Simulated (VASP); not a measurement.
Set up this calculation in VASP 6.6.1, as the native input.

| Property | Result |
| --- | --- |
| Task | single point |
| Functional | PBE |
| Potentials or basis | VASP PAW PBE potentials, release 64 (Y_sv, N) |
| Cutoff | 600 eV |
| k mesh | 8 × 8 × 8 |
| Occupations | fermi-dirac, width 0.02 eV |
| Spin | no spin polarisation |
| Dipole correction | no |
| Further INCAR settings | ALGO = Normal; EDIFF = 1e-06; NBANDS = 15 |

The structure of YN lies in POSCAR:

```
YN
1.0
    0.0000000000      2.6337218740      2.6337218740
    2.5942160459      0.0000000000      2.6337218740
    2.5942160459      2.6337218740      0.0000000000
Y N
1 1
Direct
    0.0000000000      0.0000000000      0.0000000000
    0.2500000000      0.2500000000      0.2500000000
```

This cell differs from its parent crystal: uniaxial x strain -1.5%.

One way to write it, as run:

INCAR

```
SYSTEM = YN
PREC = Accurate
ENCUT = 600
EDIFF = 1E-6
ISMEAR = -1
SIGMA = 0.02
LREAL = .FALSE.
LASPH = .TRUE.
NELM = 120
ALGO = Normal
ISIF = 2
LWAVE = .FALSE.
LCHARG = .FALSE.
GGA = PE
NBANDS = 15
GGA_COMPAT = .FALSE.
```

KPOINTS

```
Automatic mesh
0
G
  8 8 8
  0 0 0
```

Potentials or basis: VASP PAW PBE potentials, release 64 (Y_sv, N).

Command:

```sh
$ cat potpaw_PBE.64/Y_sv/POTCAR potpaw_PBE.64/N/POTCAR > POTCAR
$ mpirun -np 1 vasp_std > vasp.out
```

It gave:

```yaml
Pressure: 2.3 GPa
Band_gap_on_the_k_mesh: 2.07 eV, indirect (least direct gap 2.17 eV)
```

Caveat: the cell differs from its parent crystal (uniaxial x strain -1.5%).

Run time: 17 s on 1 thread of Intel(R) Xeon(R) 6975P-C (Granite Rapids), with other jobs on the host, peak memory 0.21 GiB.
